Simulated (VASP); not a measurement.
## BaSi3: relaxation of cell and atoms with PBE

BaSi3:

```xyz
4
Lattice="4.7027 0.0000 0.0000 0.0000 4.7027 0.0000 0.0000 0.0000 4.7027" Properties=species:S:1:pos:R:3 pbc="T T T"
Ba    0.0000    0.0000    0.0000
Si    2.3513    0.0000    0.0000
Si    0.0000    2.3513    0.0000
Si    0.0000    0.0000    2.3513
```

```json
{
  "Program": "VASP 6.6.1",
  "Task": "relaxation of cell and atoms",
  "Functional": "PBE",
  "Potentials or basis": "VASP PAW PBE potentials, release 64 (Ba_sv, Si)",
  "Cutoff": "500 eV",
  "k mesh": "4 × 4 × 4",
  "Occupations": "gaussian, width 0.1 eV",
  "Spin": "no spin polarisation",
  "Dipole correction": "no",
  "Further INCAR settings": "ALGO = Normal; EDIFF = 1e-07; IBRION = 2; EDIFFG = -0.04; NSW = 90; ISIF = 3"
}
```

The relaxed volume is 55.92 Å³/atom, the relaxed cell is a = 6.070 Å, b = 6.070 Å, c = 6.070 Å, α = 90.00°, β = 90.00°, γ = 90.00° and the space group after relaxing (to 0.1 Å) is Pm-3m (No. 221). The energy gained by relaxing is 1194.2 meV/atom. The ionic steps are 6, the pressure after relaxing is 0.0 GPa and the band gap on the k mesh is zero (bands 11 and 12 overlap by 1.54 eV).

The path:
```csv
step,energy change (eV),largest force (eV/Å),pressure (GPa),volume (Å³)
1,0.0000,0.0000,30.14,104.00
2,-4.7157,0.0000,0.83,196.37
3,-4.7424,0.0000,0.57,202.57
4,-4.7712,0.0000,0.19,215.36
5,-4.7569,0.0000,-0.37,242.55
6,-4.7766,0.0000,0.02,223.67
```

Final structure:
```
Ba Si
1.0
     6.07016    0.00000    0.00000
     0.00000    6.07016    0.00000
     0.00000    0.00000    6.07016
Ba Si
1 3
Direct
  0.00000 0.00000 0.00000
  0.50000 0.00000 0.00000
  0.00000 0.50000 0.00000
  0.00000 0.00000 0.50000
```

Levels at points of the mesh, in eV from the Fermi level:
| k point | band 7 | band 8 | band 9 | band 10 | band 11 | band 12 | band 13 | band 14 | band 15 |
| --- | --- | --- | --- | --- | --- | --- | --- | --- | --- |
| (0.00, 0.00, 0.00) | -6.36 | -0.08 | -0.08 | -0.08 | 0.84 | 0.84 | 0.84 | 1.76 | 1.76 |
| (0.50, 0.00, 0.00) | -5.83 | -0.93 | -0.08 | -0.08 | 0.04 | 0.27 | 0.27 | 0.56 | 1.60 |
| (0.50, 0.50, 0.00) | -5.81 | -1.18 | -1.15 | -0.70 | -0.04 | -0.04 | 0.33 | 0.33 | 1.17 |
| (0.50, 0.50, 0.50) | -5.79 | -1.39 | -1.12 | -1.12 | -1.12 | -0.69 | -0.69 | 1.79 | 1.79 |

Run time: 89 s on 1 thread of Intel Xeon 8481C, with other jobs on the host, peak memory 0.21 GiB.

Caveat: the volume moved by over 15 % at a fixed basis, so the end points are rough; spin-orbit coupling is left out, which moves the levels of the heavy elements.
